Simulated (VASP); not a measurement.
# ZnO in VASP: notebook

Runs on ZnO. Level: PBE. Tasks: single point.

Program: VASP 6.6.1. These are calculated values, not measurements. Logs are shortened: lines on timing, memory, paths and dates and some standing lists are left out, and cuts for length are marked.

**1. The cell of the first run**

The cell holds a slab with vacuum, 2 atoms: a = 3.325 Å, b = 3.325 Å, c = 28.000 Å, α = 90.00°, β = 90.00°, γ = 120.00°.

**2. Single point, PBE**

The input, INCAR:

```
SYSTEM = ZnO
  PREC = Accurate
  ENCUT = 520
  EDIFF = 1E-6
  ISMEAR = 0
  SIGMA = 0.02
  LREAL = .False.
  LASPH = .True.
  NELM = 120
  ALGO = Normal
  ISIF = 2
  LWAVE = .False.
  LCHARG = .True.
  LDIPOL = .True.
  IDIPOL = 3
  DIPOL = 0.5 0.5 0.500
  GGA = PE
  LELF = .True.
  LVHAR = .True.
  LVACPOTAV = .True.
  NBANDS = 16
  GGA_COMPAT = .False.
  NELMDL = -8
```

The input, KPOINTS:

```
regular mesh
0
Gamma
  9 9 1
  0 0 0
```

The input, POSCAR:

```
ZnO
1.0
    3.3250000000      0.0000000000      0.0000000000
   -1.6625000000      2.8795344676      0.0000000000
    0.0000000000      0.0000000000     28.0000000000
Zn O
1 1
Direct
    0.3333333333      0.6666666667      0.5178571429
    0.6666666667      0.3333333333      0.4821428571
```

Potentials or basis: VASP PAW PBE potentials, release 64 (Zn, O).

The run is started by

```sh
$ cat potpaw_PBE.64/Zn/POTCAR potpaw_PBE.64/O/POTCAR > POTCAR
$ mpirun -np 1 vasp_std > vasp.out
```

OUTCAR:

```text
SYSTEM = ZnO
   PREC = Accurate
   ENCUT = 520
   EDIFF = 1E-6
   ISMEAR = 0
   LREAL = .False.
   LASPH = .True.
   NELM = 120
   ISIF = 2
   GGA = PE
   NELMDL = -8

 ion  position               nearest neighbor table
   1  0.333  0.667  0.518-   2 2.16   2 2.16   2 2.16
   2  0.667  0.333  0.482-   1 2.16   1 2.16   1 2.16

  LATTYP: Found a hexagonal cell.
 ALAT       =     3.3250000000
 C/A-ratio  =     8.4210526316

  Lattice vectors:

 A1 = (   3.3250000000,   0.0000000000,   0.0000000000)
 A2 = (  -1.6625000000,   2.8795344676,   0.0000000000)
 A3 = (   0.0000000000,   0.0000000000,  28.0000000000)

Analysis of symmetry for initial positions (statically):
=====================================================================
 Subroutine PRICEL returns:
 Original cell was already a primitive cell.

 Routine SETGRP: Setting up the symmetry group for a
 hexagonal supercell.

 Subroutine GETGRP returns: Found  6 space group operations
 (whereof  6 operations were pure point group operations)
 out of a pool of 24 trial point group operations.

The static configuration has the point symmetry C_3v.

Analysis of symmetry for dynamics (positions and initial velocities):
=====================================================================
 Subroutine PRICEL returns:
 Original cell was already a primitive cell.

 Routine SETGRP: Setting up the symmetry group for a
 hexagonal supercell.

 Subroutine GETGRP returns: Found  6 space group operations
 (whereof  6 operations were pure point group operations)
 out of a pool of 24 trial point group operations.

The dynamic configuration has the point symmetry C_3v.

 Subroutine INISYM returns: Found  6 space group operations
 (whereof  6 operations are pure point group operations),
 and found     1 'primitive' translations

----------------------------------------------------------------------------------------

                                     Primitive cell

  volume of cell :     268.0847

  direct lattice vectors                    reciprocal lattice vectors
     3.325000000  0.000000000  0.000000000     0.300751880  0.173639179  0.000000000
    -1.662500000  2.879534468  0.000000000     0.000000000  0.347278357  0.000000000
     0.000000000  0.000000000 28.000000000     0.000000000  0.000000000  0.035714286

  length of vectors
[... 70 lines left out ...]
   LREAL  =      F    real-space projection
   EDIFFG = 0.1E-04   stopping-criterion for IOM
   NSW    =      0    number of steps for IOM
   IBRION =     -1    ionic relax: 0-MD 1-quasi-New 2-CG
   NFREE  =      0    steps in history (QN), initial steepest desc. (CG)
   ISIF   =      2    stress and relaxation
   ISYM   =      2    0-nonsym 1-usesym 2-fastsym
   POTIM  = 0.5000    time-step for ionic-motion
   TEBEG  =    0.0;   TEEND  =   0.0 temperature during run
   PSTRESS=    0.0 pullay stress
   NELECT =      18.0000    total number of electrons
   NUPDOWN=      -1.0000    fix difference up-down
   EMIN   =  10.00;   EMAX   =-10.00  energy-range for DOS
   EFERMI =   0.00;   METHOD = LEGACY
   ISMEAR =     0;   SIGMA  =   0.02  broadening in eV -4-tet -1-fermi 0-gaus
   EFERMI_NEDOS =   21; number of points for ismear=-14 and -15
   IALGO  =     38    algorithm
   IMIX   =      4    mixing-type and parameters
     AMIX     =   0.40;   BMIX     =  1.00
     AMIX_MAG =   1.60;   BMIX_MAG =  1.00
  volume/ion in A,a.u.               =     134.04       904.56
  Fermi-wavevector in a.u.,A,eV,Ry     =   0.665388  1.257401  6.023861  0.442741
  Thomas-Fermi vector in A             =   1.739368
   LORBIT       =      0    0 simple, 1 ext, 2 COOP (PROOUT), +10 PAW based schemes
   GGA     = PE    functional components
   LHFCALC =     F    Hartree Fock is set to
   AEXX    =    0.0000 exact exchange contribution
   IVDW    =     0    specifies the selected vdW correction
   LEPSILON=     F    determine dielectric tensor
   LRPA    =     F    only Hartree local field effects (RPA)
 non-spin polarized calculation
 Gauss-broadening in eV      SIGMA  =   0.02
  energy-cutoff  :      520.00
  volume of cell :      268.08
 maximum number of plane-waves:      7246
 NGX is ok and might be reduce to    28
   NGX = 13   NGY = 13   NGZ =105

 dipolmoment           0.000000      0.000000      0.000000 electrons x Angstroem

 number of electron      17.9999993 magnetization

 dipolmoment           0.000000      0.000000     -0.254962 electrons x Angstroem

 Free energy of the ion-electron system (eV)
  ---------------------------------------------------
  ext. energy  EPLUGINS =         0.00000000
  ---------------------------------------------------
  free energy    TOTEN  =        -6.59825073 eV

  energy without entropy =       -6.59825073  energy(sigma->0) =       -6.59825073

 E-fermi :  -5.1119     XC(G=0):  -1.5834

 val. band max:       -5.2637521692   @ k =   0.0000   0.0000   0.0000
 cond. band min:      -4.7878362913   @ k =   0.0000   0.0000   0.0000
 fundamental gap:      0.4759158779
 Fermi energy:        -5.1119282306

 k-point     1 :       0.0000    0.0000    0.0000
  band No.  band energies     occupation
      1     -21.3158      2.00000
      2     -10.8177      2.00000
      3     -10.7728      2.00000
      4     -10.7728      2.00000
      5     -10.4898      2.00000
      6     -10.4898      2.00000
[... 205 lines left out ...]
      3     -10.5854      2.00000
      4     -10.5469      2.00000
      5     -10.4495      2.00000
      6     -10.3094      2.00000
[... 8 lines left out ...]
     15       4.1746      0.00000
     16       4.4540      0.00000

------------------------ aborting loop because EDIFF is reached ----------------------------------------

  FORCE on cell =-STRESS in cart. coord.  units (eV):
  Direction    XX          YY          ZZ          XY          YZ          ZX
  --------------------------------------------------------------------------------------
  -------------------------------------------------------------------------------------
  Total       -2.8555156     -2.8555156     -3.9275506     -0.0000000      0.0000000      0.0000000
  in kB      -17.0656625    -17.0656625    -23.4725575     -0.0000000      0.0000000      0.0000000
  external PRESSURE =     -19.2012942 kB  Pullay stress =       0.0000000 kB

 VOLUME and BASIS-vectors are now :
 -----------------------------------------------------------------------------
  energy-cutoff  :      520.00
  volume of cell :      268.08
      direct lattice vectors                 reciprocal lattice vectors
     3.325000000  0.000000000  0.000000000     0.300751880  0.173639179  0.000000000
    -1.662500000  2.879534468  0.000000000     0.000000000  0.347278357  0.000000000
     0.000000000  0.000000000 28.000000000     0.000000000  0.000000000  0.035714286

 POSITION                                       TOTAL-FORCE (eV/Angst)
 -----------------------------------------------------------------------------------
     -0.00000      1.91969     14.50000         0.000000     -0.000000     -3.928765
      1.66250      0.95984     13.50000        -0.000000      0.000000      3.928765
 -----------------------------------------------------------------------------------
    total drift:                                0.000002     -0.000001      0.000016

  FREE ENERGIE OF THE ION-ELECTRON SYSTEM (eV)
  ---------------------------------------------------
  free  energy   TOTEN  =        -6.5982507330 eV

  energy  without entropy=       -6.5982507330  energy(sigma->0) =       -6.59825073

 vacuum level on the upper side and lower side of the slab        -1.812         3.006
```

stdout:

```text
POSCAR found type information on POSCAR ZnO
 POSCAR found :  2 types and       2 ions
 scaLAPACK will be used
 LDA part: xc-table for (Slater+PW92), standard interpolation
 POSCAR, INCAR and KPOINTS ok, starting setup
 FFT: planning ... GRIDC
 FFT: planning ... GRID_SOFT
 FFT: planning ... GRID
 WAVECAR not read
 entering main loop
 -----------------------------------------------------------------------------
|                                                                             |
|           W    W    AA    RRRRR   N    N  II  N    N   GGGG   !!!           |
|           W    W   A  A   R    R  NN   N  II  NN   N  G    G  !!!           |
|           W    W  A    A  R    R  N N  N  II  N N  N  G       !!!           |
|           W WW W  AAAAAA  RRRRR   N  N N  II  N  N N  G  GGG   !            |
|           WW  WW  A    A  R   R   N   NN  II  N   NN  G    G                |
|           W    W  A    A  R    R  N    N  II  N    N   GGGG   !!!           |
|                                                                             |
|     Did not find any points to average over, which means that no vacuum     |
|     field-free region was found. Please increase the size of  your cell     |
|     in the dimension of the dipole correction to obtain accurate            |
|     workfunction values.                                                    |
|                                                                             |
 -----------------------------------------------------------------------------
```

Wall time 1.9 min (1 thread of Intel Xeon 8481C, shared host); peak memory 0.39 GiB.

Results:

- Free energy: -6.5983 eV
- Largest force: 3.929 eV/Å
- Band gap on the k mesh: 0.48 eV

Forces in eV/Å, atoms in the order of the input:
```
Zn   0.000  0.000 -3.929
O    0.000  0.000  3.929
```

Caveat: semilocal functionals underestimate gaps, and a narrow one can read as zero.

**3. Single point, PBE**

This run uses another cell than the first one.

The input, INCAR:

```
SYSTEM = ZnO
ALGO = Normal
DIPOL = 0.5 0.5 0.500
EDIFF = 1E-6
ENCUT = 520
GGA = PE
GGA_COMPAT = .FALSE.
IDIPOL = 3
ISIF = 2
ISMEAR = 0
LASPH = .TRUE.
LCHARG = .TRUE.
LDIPOL = .TRUE.
LELF = .TRUE.
LREAL = .FALSE.
LVACPOTAV = .TRUE.
LVHAR = .TRUE.
LWAVE = .FALSE.
NBANDS = 16
NELM = 120
NELMDL = -8
PREC = Accurate
SIGMA = 0.02
```

The input, KPOINTS:

```
k-points
0
G
  9 9 1
  0 0 0
```

The input, POSCAR:

```
ZnO
1.0
    3.1990000000      0.0000000000      0.0000000000
   -1.5995000000      2.7704152667      0.0000000000
    0.0000000000      0.0000000000     28.0000000000
Zn O
1 1
Direct
    0.3333333333      0.6666666667      0.5076607143
    0.6666666667      0.3333333333      0.4923392857
```

Potentials or basis: VASP PAW PBE potentials, release 64 (Zn, O).

The run is started by

```sh
$ cat potpaw_PBE.64/Zn/POTCAR potpaw_PBE.64/O/POTCAR > POTCAR
$ mpirun -np 1 vasp_std > vasp.out
```

OUTCAR:

```text
SYSTEM = ZnO
   EDIFF = 1E-6
   ENCUT = 520
   GGA = PE
   ISIF = 2
   ISMEAR = 0
   LASPH = .TRUE.
   LREAL = .FALSE.
   NELM = 120
   NELMDL = -8
   PREC = Accurate

 ion  position               nearest neighbor table
   1  0.333  0.667  0.508-   2 1.90   2 1.90   2 1.90
   2  0.667  0.333  0.492-   1 1.90   1 1.90   1 1.90

  LATTYP: Found a hexagonal cell.
 ALAT       =     3.1990000000
 C/A-ratio  =     8.7527352298

  Lattice vectors:

 A1 = (   3.1990000000,   0.0000000000,   0.0000000000)
 A2 = (  -1.5995000000,   2.7704152667,   0.0000000000)
 A3 = (   0.0000000000,   0.0000000000,  28.0000000000)

Analysis of symmetry for initial positions (statically):
=====================================================================
 Subroutine PRICEL returns:
 Original cell was already a primitive cell.

 Routine SETGRP: Setting up the symmetry group for a
 hexagonal supercell.

 Subroutine GETGRP returns: Found  6 space group operations
 (whereof  6 operations were pure point group operations)
 out of a pool of 24 trial point group operations.

The static configuration has the point symmetry C_3v.

Analysis of symmetry for dynamics (positions and initial velocities):
=====================================================================
 Subroutine PRICEL returns:
 Original cell was already a primitive cell.

 Routine SETGRP: Setting up the symmetry group for a
 hexagonal supercell.

 Subroutine GETGRP returns: Found  6 space group operations
 (whereof  6 operations were pure point group operations)
 out of a pool of 24 trial point group operations.

The dynamic configuration has the point symmetry C_3v.

 Subroutine INISYM returns: Found  6 space group operations
 (whereof  6 operations are pure point group operations),
 and found     1 'primitive' translations

[... 103 lines left out ...]
  Fermi-wavevector in a.u.,A,eV,Ry     =   0.682747  1.290205  6.342271  0.466144
  Thomas-Fermi vector in A             =   1.761911
   LORBIT       =      0    0 simple, 1 ext, 2 COOP (PROOUT), +10 PAW based schemes
   GGA     = PE    functional components
   LHFCALC =     F    Hartree Fock is set to
   AEXX    =    0.0000 exact exchange contribution
   IVDW    =     0    specifies the selected vdW correction
   LEPSILON=     F    determine dielectric tensor
   LRPA    =     F    only Hartree local field effects (RPA)
 non-spin polarized calculation
 Gauss-broadening in eV      SIGMA  =   0.02
  energy-cutoff  :      520.00
  volume of cell :      248.15
 maximum number of plane-waves:      6744
 NGX is ok and might be reduce to    24
   NGX = 11   NGY = 11   NGZ =105

 dipolmoment           0.000000      0.000000      0.000000 electrons x Angstroem

 number of electron      18.0000000 magnetization

 dipolmoment           0.000000      0.000000     -0.127128 electrons x Angstroem

 Free energy of the ion-electron system (eV)
  ---------------------------------------------------
  ext. energy  EPLUGINS =         0.00000000
  ---------------------------------------------------
  free energy    TOTEN  =        -8.19396488 eV

  energy without entropy =       -8.19396488  energy(sigma->0) =       -8.19396488

 E-fermi :  -4.5139     XC(G=0):  -1.5298

 val. band max:       -4.6586191957   @ k =   0.0000   0.0000   0.0000
 cond. band min:      -3.3012731356   @ k =   0.0000   0.0000   0.0000
 fundamental gap:      1.3573460600
 Fermi energy:        -4.5139065148

 k-point     1 :       0.0000    0.0000    0.0000
  band No.  band energies     occupation
      1     -22.2486      2.00000
      2     -10.7993      2.00000
      3     -10.7993      2.00000
      4      -9.8443      2.00000
      5      -9.5201      2.00000
      6      -9.5201      2.00000
[... 205 lines left out ...]
      3     -10.1461      2.00000
      4      -9.9547      2.00000
      5      -9.4995      2.00000
      6      -8.8926      2.00000
[... 8 lines left out ...]
     15       5.8101      0.00000
     16       5.9558      0.00000

------------------------ aborting loop because EDIFF is reached ----------------------------------------

  FORCE on cell =-STRESS in cart. coord.  units (eV):
  Direction    XX          YY          ZZ          XY          YZ          ZX
  --------------------------------------------------------------------------------------
  -------------------------------------------------------------------------------------
  Total        1.0880307      1.0880307     -0.5188429     -0.0000000      0.0000000      0.0000000
  in kB        7.0248099      7.0248099     -3.3498807     -0.0000000      0.0000000      0.0000000
  external PRESSURE =       3.5665797 kB  Pullay stress =       0.0000000 kB

 VOLUME and BASIS-vectors are now :
 -----------------------------------------------------------------------------
  energy-cutoff  :      520.00
  volume of cell :      248.15
      direct lattice vectors                 reciprocal lattice vectors
     3.199000000  0.000000000  0.000000000     0.312597687  0.180478359  0.000000000
    -1.599500000  2.770415267  0.000000000     0.000000000  0.360956717  0.000000000
     0.000000000  0.000000000 28.000000000     0.000000000  0.000000000  0.035714286

 POSITION                                       TOTAL-FORCE (eV/Angst)
 -----------------------------------------------------------------------------------
     -0.00000      1.84694     14.21450        -0.000000      0.000000     -1.171339
      1.59950      0.92347     13.78550         0.000000     -0.000000      1.171339
 -----------------------------------------------------------------------------------
    total drift:                                0.000000     -0.000002     -0.000853

  FREE ENERGIE OF THE ION-ELECTRON SYSTEM (eV)
  ---------------------------------------------------
  free  energy   TOTEN  =        -8.1939648770 eV

  energy  without entropy=       -8.1939648770  energy(sigma->0) =       -8.19396488

 vacuum level on the upper side and lower side of the slab        -0.681         1.915
```

OSZICAR:

```text
N       E                     dE             d eps       ncg     rms          rms(c)
DAV:   1     0.118883743373E+03    0.11888E+03   -0.65700E+03   384   0.817E+02
DAV:   2     0.774881469025E+01   -0.11113E+03   -0.10103E+03   528   0.193E+02
DAV:   3    -0.100834262952E+02   -0.17832E+02   -0.17724E+02   416   0.841E+01
[... 18 lines left out ...]
DAV:  22    -0.819394277989E+01   -0.31998E-04   -0.17484E-06   376   0.733E-03    0.991E-04
DAV:  23    -0.819395543446E+01   -0.12655E-04   -0.57285E-07   360   0.471E-03    0.889E-04
DAV:  24    -0.819396166777E+01   -0.62333E-05   -0.26060E-07   384   0.716E-03    0.577E-04
DAV:  25    -0.819396389830E+01   -0.22305E-05   -0.58263E-08   344   0.354E-03    0.178E-04
DAV:  26    -0.819396487696E+01   -0.97866E-06   -0.29735E-08   368   0.157E-03
   1 F= -.81939649E+01 E0= -.81939649E+01  d E =-.510180E-26
```

Wall time 68 s (1 thread of Intel Xeon 8481C, shared host); peak memory 0.35 GiB.

What came out:

```yaml
Free_energy: -8.1940 eV
Largest_force: 1.171 eV/Å
Band_gap_on_the_k_mesh: 1.36 eV
```

Forces on the atoms (eV/Å):
```
Zn   0.000  0.000 -1.171
O    0.000  0.000  1.171
```

Levels at points of the mesh, in eV from the valence-band top:
| k point | band 7 | band 8 | band 9 | band 10 | band 11 | band 12 |
| --- | --- | --- | --- | --- | --- | --- |
| (0.00, 0.00, 0.00) | -2.84 | 0.00 | 0.00 | 1.36 | 3.83 | 4.29 |
